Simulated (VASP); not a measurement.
# GaAs (F-43m) in VASP: further runs

The runs below take GaAs through elastic constants, with LDA.

All numbers are computed with VASP 6.6.1; they aren't measurements. Logs are shortened: lines on timing, memory, paths and dates and some standing lists are left out, and cuts for length are marked.

## (1) The cell of the first run

It takes space group F-43m (No. 216, cubic). Conventional cell: a = 5.555 Å, b = 5.555 Å, c = 5.555 Å, α = 90.00°, β = 90.00°, γ = 90.00°. Ga (site symmetry -43m) has 4 As at 2.41 Å within 3.2 Å. Within 3.2 Å of As (site symmetry -43m) lie 4 Ga at 2.41 Å.

## (2) Elastic constants, LDA

Input file INCAR:

```
PREC = Accurate ; ENCUT = 600
EDIFF = 1E-8 ; ISMEAR = 0
SIGMA = 0.01 ; LREAL = False
LASPH = True ; NELM = 100
ALGO = Normal ; ISIF = 3
LWAVE = False ; LCHARG = False
IBRION = 6 ; NFREE = 2
POTIM = 0.015 ; NSW = 1
```

Input file KPOINTS:

```
regular mesh
0
Gamma
  8 8 8
```

Input file POSCAR:

```
GaAs
1.0
    0.0000000000      2.7776026006      2.7776026006
    2.7776026006      0.0000000000      2.7776026006
    2.7776026006      2.7776026006      0.0000000000
Ga As
1 1
Direct
    0.0000000000      0.0000000000      0.0000000000
    0.7500000000      0.7500000000      0.7500000000
```

Potentials or basis: VASP PAW LDA potentials, release 64 (Ga_d, As).

Launch:

```
$ cat potpaw_LDA.64/Ga_d/POTCAR potpaw_LDA.64/As/POTCAR > POTCAR
$ mpirun -np 1 vasp_std > vasp.out
```

OUTCAR:

```text
PREC = Accurate
   ENCUT = 600
   EDIFF = 1E-8
   ISMEAR = 0
   LREAL = False
   LASPH = True
   NELM = 100
   ISIF = 3
   IBRION = 6
   NFREE = 2
   POTIM = 0.015
   NSW = 1

 ion  position               nearest neighbor table
   1  0.000  0.000  0.000-   2 2.41   2 2.41   2 2.41   2 2.41
   2  0.750  0.750  0.750-   1 2.41   1 2.41   1 2.41   1 2.41

  LATTYP: Found a face centered cubic cell.
 ALAT       =     5.5552052012

  Lattice vectors:

 A1 = (   0.0000000000,   2.7776026006,   2.7776026006)
 A2 = (   2.7776026006,   0.0000000000,   2.7776026006)
 A3 = (   2.7776026006,   2.7776026006,   0.0000000000)

Analysis of symmetry for initial positions (statically):
=====================================================================
 Subroutine PRICEL returns:
 Original cell was already a primitive cell.

 Routine SETGRP: Setting up the symmetry group for a
 face centered cubic supercell.

 Subroutine GETGRP returns: Found 24 space group operations
 (whereof 24 operations were pure point group operations)
 out of a pool of 48 trial point group operations.

The static configuration has the point symmetry T_d .

Analysis of symmetry for dynamics (positions and initial velocities):
=====================================================================
 Subroutine PRICEL returns:
 Original cell was already a primitive cell.

 Routine SETGRP: Setting up the symmetry group for a
 face centered cubic supercell.

 Subroutine GETGRP returns: Found 24 space group operations
 (whereof 24 operations were pure point group operations)
 out of a pool of 48 trial point group operations.

The dynamic configuration has the point symmetry T_d .

 Subroutine INISYM returns: Found 24 space group operations
 (whereof 24 operations are pure point group operations),
 and found     1 'primitive' translations

----------------------------------------------------------------------------------------

                                     Primitive cell

  volume of cell :      42.8588

  direct lattice vectors                    reciprocal lattice vectors
     0.000000000  2.777602601  2.777602601    -0.180011352  0.180011352  0.180011352
     2.777602601  0.000000000  2.777602601     0.180011352 -0.180011352  0.180011352
     2.777602601  2.777602601  0.000000000     0.180011352  0.180011352 -0.180011352

  length of vectors
     3.928123269  3.928123269  3.928123269     0.311788808  0.311788808  0.311788808

  position of ions in fractional coordinates (direct lattice)
     0.000000000  0.000000000  0.000000000
     0.750000000  0.750000000  0.750000000

  ion indices of the primitive-cell ions
   primitive index   ion index
                 1           1
                 2           2

----------------------------------------------------------------------------------------

 KPOINTS: regular mesh

Automatic generation of k-mesh.
 Grid dimensions read from file:
 generate k-points for:    8    8    8

 Generating k-lattice:

  Cartesian coordinates                     Fractional coordinates (reciprocal lattice)
    -0.022501419  0.022501419  0.022501419     0.125000000  0.000000000  0.000000000
     0.022501419 -0.022501419  0.022501419     0.000000000  0.125000000  0.000000000
     0.022501419  0.022501419 -0.022501419     0.000000000  0.000000000  0.125000000

  Length of vectors
     0.038973601  0.038973601  0.038973601

  Shift w.r.t. Gamma in fractional coordinates (k-lattice)
     0.000000000  0.000000000  0.000000000

 Subroutine IBZKPT returns following result:
 ===========================================

 Found     29 irreducible k-points:

 Following reciprocal coordinates:
            Coordinates               Weight
  0.000000  0.000000  0.000000      1.000000
  0.125000  0.000000  0.000000      8.000000
  0.250000  0.000000  0.000000      8.000000
  0.375000  0.000000  0.000000      8.000000
  0.500000  0.000000  0.000000      4.000000
  0.125000  0.125000  0.000000      6.000000
[... 16 lines left out ...]
  0.500000  0.250000  0.125000     48.000000
 -0.375000  0.250000  0.125000     24.000000
[... 40 lines left out ...]
  volume/ion in A,a.u.               =      21.43       144.61
  Fermi-wavevector in a.u.,A,eV,Ry     =   1.225986  2.316778 20.450128  1.503042
  Thomas-Fermi vector in A             =   2.361004
   LORBIT       =      0    0 simple, 1 ext, 2 COOP (PROOUT), +10 PAW based schemes
   GGA     = CA    functional components
   LHFCALC =     F    Hartree Fock is set to
   AEXX    =    0.0000 exact exchange contribution
   IVDW    =     0    specifies the selected vdW correction
   LEPSILON=     F    determine dielectric tensor
   LRPA    =     F    only Hartree local field effects (RPA)
 finite differences with symmetry
 non-spin polarized calculation
 Gauss-broadening in eV      SIGMA  =   0.01
  energy-cutoff  :      600.00
  volume of cell :       42.86
 maximum number of plane-waves:      1459
   NGX = 15   NGY = 15   NGZ = 15

--------------------------------------- Ionic step        1  -------------------------------------------

 number of electron      17.9999994 magnetization

 Free energy of the ion-electron system (eV)
  ---------------------------------------------------
  ext. energy  EPLUGINS =         0.00000000
  ---------------------------------------------------
  free energy    TOTEN  =        -9.62750074 eV

  energy without entropy =       -9.62750074  energy(sigma->0) =       -9.62750074

------------------------ aborting loop because EDIFF is reached ----------------------------------------

  FORCE on cell =-STRESS in cart. coord.  units (eV):
  Direction    XX          YY          ZZ          XY          YZ          ZX
  --------------------------------------------------------------------------------------
  -------------------------------------------------------------------------------------
  Total        0.6309493      0.6309493      0.6309493     -0.0000000      0.0000000     -0.0000000
  in kB       23.5865645     23.5865645     23.5865645     -0.0000000      0.0000000     -0.0000000
  external PRESSURE =      23.5865645 kB  Pullay stress =       0.0000000 kB
[... 89 lines left out ...]
  FREE ENERGIE OF THE ION-ELECTRON SYSTEM (eV)
  ---------------------------------------------------
  free  energy   TOTEN  =        -9.6141451449 eV

  energy  without entropy=       -9.6141451449  energy(sigma->0) =       -9.61414514

[... ionic steps 4 to 14 ...]

--------------------------------------- Ionic step       15  -------------------------------------------

 number of electron      17.9999997 magnetization

------------------------ aborting loop because EDIFF is reached ----------------------------------------
[... 67 lines left out ...]
--------------------------------------- Ionic step       17  -------------------------------------------

 number of electron      17.9999994 magnetization

 Free energy of the ion-electron system (eV)
  ---------------------------------------------------
  ext. energy  EPLUGINS =         0.00000000
  ---------------------------------------------------
  free energy    TOTEN  =        -9.62633577 eV

  energy without entropy =       -9.62633577  energy(sigma->0) =       -9.62633577

 E-fermi :   4.4453     XC(G=0): -10.1464

 val. band max:        4.3678853096   @ k =   0.0000   0.0000   0.0000
 cond. band min:       5.0546430217   @ k =   0.0000   0.0000   0.0000
 fundamental gap:      0.6867577121
 Fermi energy:         4.4452617072

 k-point     1 :       0.0000    0.0000    0.0000
  band No.  band energies     occupation
      1     -10.7186      2.00000
      2     -10.7165      2.00000
      3     -10.7138      2.00000
      4     -10.6245      2.00000
      5     -10.6245      2.00000
      6      -8.8352      2.00000
      7       4.2721      2.00000
      8       4.3210      2.00000
      9       4.3679      2.00000
     10       5.0546      0.00000
     11       7.9722      0.00000
     12       8.0037      0.00000
     13       8.0375      0.00000
[... 354 lines left out ...]
  band No.  band energies     occupation
      1     -10.8198      2.00000
      2     -10.6880      2.00000
      3     -10.6791      2.00000
      4     -10.6297      2.00000
      5     -10.6205      2.00000
      6      -6.5385      2.00000
      7      -2.4440      2.00000
      8       0.8590      2.00000
      9       2.2003      2.00000
     10       7.4057      0.00000
     11       8.3530      0.00000
     12      10.7895      0.00000
     13      12.1299      0.00000

 [... further k-points ...]

------------------------ aborting loop because EDIFF is reached ----------------------------------------

  FORCE on cell =-STRESS in cart. coord.  units (eV):
  Direction    XX          YY          ZZ          XY          YZ          ZX
  --------------------------------------------------------------------------------------
  -------------------------------------------------------------------------------------
  Total        0.6305188      0.6333010      0.6333010      0.0000000     -0.1318251      0.0000000
  in kB       23.5704734     23.6744784     23.6744784      0.0000000     -4.9279732      0.0000000
  external PRESSURE =      23.6398101 kB  Pullay stress =       0.0000000 kB
[... 17 lines left out ...]
  FREE ENERGIE OF THE ION-ELECTRON SYSTEM (eV)
  ---------------------------------------------------
  free  energy   TOTEN  =        -9.6263357711 eV

  energy  without entropy=       -9.6263357711  energy(sigma->0) =       -9.62633577

 INTERNAL STRAIN TENSORS FROM STRAINED CELLS
 ============================================

 INTERNAL STRAIN TENSOR FOR ION    1 for displacements in x,y,z  (eV/Angst):
          X           Y           Z          XY          YZ          ZX
  --------------------------------------------------------------------------------
  x    -0.00000    -0.00000     0.00000    -0.00000    -8.76621     0.00000
  y    -0.00000     0.00000     0.00000     0.00000    -0.00000    -8.76630
  z    -0.00000    -0.00000     0.00000    -8.76549    -0.00000     0.00000

 INTERNAL STRAIN TENSORS FROM DISPLACED ATOMS
 ============================================

 INTERNAL STRAIN TENSOR FOR ION    1 for displacements in x,y,z  (eV/Angst):
          X           Y           Z          XY          YZ          ZX
  --------------------------------------------------------------------------------
  x     0.00000     0.00000     0.00000     0.00000    -8.78943     0.00000
  y    -0.00000    -0.00000    -0.00000     0.00000     0.00000    -8.78943
  z     0.00000     0.00000     0.00000    -8.78943     0.00000     0.00000

 INTERNAL STRAIN TENSOR FOR ION    2 for displacements in x,y,z  (eV/Angst):
          X           Y           Z          XY          YZ          ZX
  --------------------------------------------------------------------------------
  x     0.00000     0.00000     0.00000     0.00000     8.78413     0.00000
  y     0.00000     0.00000     0.00000     0.00000     0.00000     8.78413
  z     0.00000     0.00000     0.00000     8.78413     0.00000     0.00000

 Eigenvectors and eigenvalues of the dynamical matrix
 ----------------------------------------------------

   1 f  =    8.369417 THz    52.586600 2PiTHz  279.173711 cm-1    34.613113 meV
             X         Y         Z           dx          dy          dz
      0.000000  0.000000  0.000000    -0.548761   -0.465461    0.000000
      4.166404  4.166404  4.166404     0.529569    0.449182    0.000000
[... 21 lines left out ...]
   6 f/i=    0.001501 THz     0.009430 2PiTHz    0.050060 cm-1     0.006207 meV
             X         Y         Z           dx          dy          dz
      0.000000  0.000000  0.000000    -0.642670   -0.263025    0.000000
      4.166404  4.166404  4.166404    -0.665961   -0.272558    0.000000

--------------------------------------------------------------------------------------------------------

 ELASTIC MODULI CONTR FROM IONIC RELAXATION (kBar)
 Direction    XX          YY          ZZ          XY          YZ          ZX
 --------------------------------------------------------------------------------
 XX          -0.0000     -0.0000     -0.0000      0.0000      0.0000     -0.0000
 YY          -0.0000     -0.0000     -0.0000      0.0000      0.0000     -0.0000
 ZZ          -0.0000     -0.0000     -0.0000      0.0000      0.0000     -0.0000
 XY           0.0000      0.0000      0.0000   -278.8387      0.0000      0.0000
 YZ           0.0000      0.0000      0.0000     -0.0000   -278.8387     -0.0000
 ZX          -0.0000     -0.0000     -0.0000      0.0000     -0.0000   -278.8387
 --------------------------------------------------------------------------------

 TOTAL ELASTIC MODULI (kBar)
 Direction    XX          YY          ZZ          XY          YZ          ZX
 --------------------------------------------------------------------------------
 XX        1254.5229    614.9808    614.9808      0.0000      0.0000      0.0000
 YY         614.9808   1254.5229    614.9808      0.0000      0.0000      0.0000
 ZZ         614.9808    614.9808   1254.5229      0.0000      0.0000     -0.0000
 XY           0.0000      0.0000      0.0000    606.1681      0.0000      0.0000
 YZ           0.0000      0.0000      0.0000     -0.0000    606.1681     -0.0000
 ZX           0.0000      0.0000     -0.0000      0.0000     -0.0000    606.1681
 --------------------------------------------------------------------------------
```

Wall time 13 min (1 thread of Intel Xeon 8259CL, shared host); peak memory 0.32 GiB.

Results:

- Elastic constants C11, C12, C44: 128, 64, 61 GPa
- Voigt bulk modulus: 85 GPa
- Highest phonon frequency at Γ, LO-TO splitting left out: 279 cm⁻¹

Phonon frequencies in cm⁻¹ (negative: imaginary):
```tsv
q point	frequencies
(0.000, 0.000, 0.000)	0 0 0 279 279 279
```

Elastic tensor in Voigt notation (GPa, in the Cartesian axes of the cell as first typed):
```
128  64  64   0   0   0
 64 128  64   0   0   0
 64  64 128   0   0   0
  0   0   0  61   0   0
  0   0   0   0  61   0
  0   0   0   0   0  61
```

Clamped-ion elastic tensor (GPa):
```
128  64  64   0   0   0
 64 128  64   0   0   0
 64  64 128   0   0   0
  0   0   0  89   0   0
  0   0   0   0  89   0
  0   0   0   0   0  89
```

On the elastic constants: the cell is under a pressure of 2.4 GPa, the mean of the first three numbers on OUTCAR's first "in kB" line. VASP's IBRION = 6 tables leave the pressure out of the nine constants of the upper-left block (C11, C12, …, C33). This is a convention, and it matters only for a stressed cell: the moduli and the test of stability need the slopes of stress against strain, which include it. So 2.4 GPa was added to those nine, and the others, such as C44, are unchanged. That makes C11 128 GPa in place of 125, and the Voigt bulk modulus 85 GPa in place of 83. The table in the OUTCAR excerpt is as VASP printed it.

Caveat: the cell is under stress, which shifts elastic constants.

## (3) Elastic constants, LDA

This run uses another cell than the first one, of 21.70 Å³/atom.

Input file INCAR:

```
SYSTEM = GaAs
PREC = Accurate
ENCUT = 600
EDIFF = 1E-8
ISMEAR = 0
SIGMA = 0.01
LREAL = .FALSE.
LASPH = .TRUE.
NELM = 100
ALGO = Normal
ISIF = 3
LWAVE = .FALSE.
LCHARG = .FALSE.
IBRION = 6
NFREE = 2
POTIM = 0.015
NSW = 1
```

Input file KPOINTS:

```
Automatic mesh
0
G
  8 8 8
  0 0 0
```

Input file POSCAR:

```
GaAs
1.0
    0.0000000000      2.7891019699      2.7891019699
    2.7891019699      0.0000000000      2.7891019699
    2.7891019699      2.7891019699      0.0000000000
Ga As
1 1
Direct
    0.0000000000      0.0000000000      0.0000000000
    0.7500000000      0.7500000000      0.7500000000
```

Potentials or basis: VASP PAW LDA potentials, release 64 (Ga_d, As).

Launch:

```
$ cat potpaw_LDA.64/Ga_d/POTCAR potpaw_LDA.64/As/POTCAR > POTCAR
$ mpirun -np 1 vasp_std > vasp.out
```

It took 14 min on 1 thread of Intel Xeon 8259CL, shared host; peak memory 0.32 GiB.

The run converged. Its results:

| Property | Result |
| --- | --- |
| Elastic constants C11, C12, C44 | 123, 59, 60 GPa |
| Voigt bulk modulus | 81 GPa |
| Highest phonon frequency at Γ, LO-TO splitting left out | 275 cm⁻¹ |

Phonon frequencies in cm⁻¹ (negative: imaginary):
```
              q point        frequencies
(0.000, 0.000, 0.000)  0 0 0 275 275 275
```

Elastic tensor in Voigt notation (GPa, in the Cartesian axes of the cell as first typed):
```
123  59  59   0   0   0
 59 123  59   0   0   0
 59  59 123   0   0   0
  0   0   0  60   0   0
  0   0   0   0  60   0
  0   0   0   0   0  60
```

Clamped-ion elastic tensor (GPa):
```
123  59  59   0   0   0
 59 123  59   0   0   0
 59  59 123   0   0   0
  0   0   0  85   0   0
  0   0   0   0  85   0
  0   0   0   0   0  85
```

On the elastic constants: here the cell is under a pressure of 1.3 GPa, so 1.3 GPa was added to the nine constants of the upper-left block (C11, C12, …, C33). That makes C11 123 GPa in place of 122, and the Voigt bulk modulus 81 GPa in place of 79.

Caveat: the cell is under stress, which shifts elastic constants.

(Part 1 of 2 ends here.)
